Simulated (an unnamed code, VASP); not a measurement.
One calculation of Li2S, two programs

```
Li S
1.0
     0.00000    2.88651    2.88651
     2.88651    0.00000    2.88651
     2.88651    2.88651    0.00000
Li S
2 1
Direct
  0.25000 0.25000 0.25000
  0.75000 0.75000 0.75000
  0.00000 0.00000 0.00000
```

Alike in both runs: task relaxation of cell and atoms; functional PBE; k mesh 5 × 5 × 5; no spin polarisation.

|  | VASP | unnamed code |
| --- | --- | --- |
| version | VASP 6.6.1 | unnamed code |
| potentials or method | VASP PAW PBE potentials, release 64 (Li_sv, S), cutoff 750 eV | PAW plane waves |
| occupations | tetrahedron | tetrahedron-uncorrected |
| valence electrons in the cell | 12 | 12 |

|  | VASP | unnamed code | unnamed code less VASP |
| --- | --- | --- | --- |
| gap on the k mesh at the Fermi level, each at its own relaxed structure (eV) | 3.67 | 3.68 | +0.001 |
| relaxed volume (Å³/atom) | 15.45 | 15.47 | +0.028 |
| relaxed cell length with the largest relative difference (Å) | 4.032 | 4.034 | +0.0024 |

The unnamed code's warnings: band table not solved further, forces under tetrahedra.
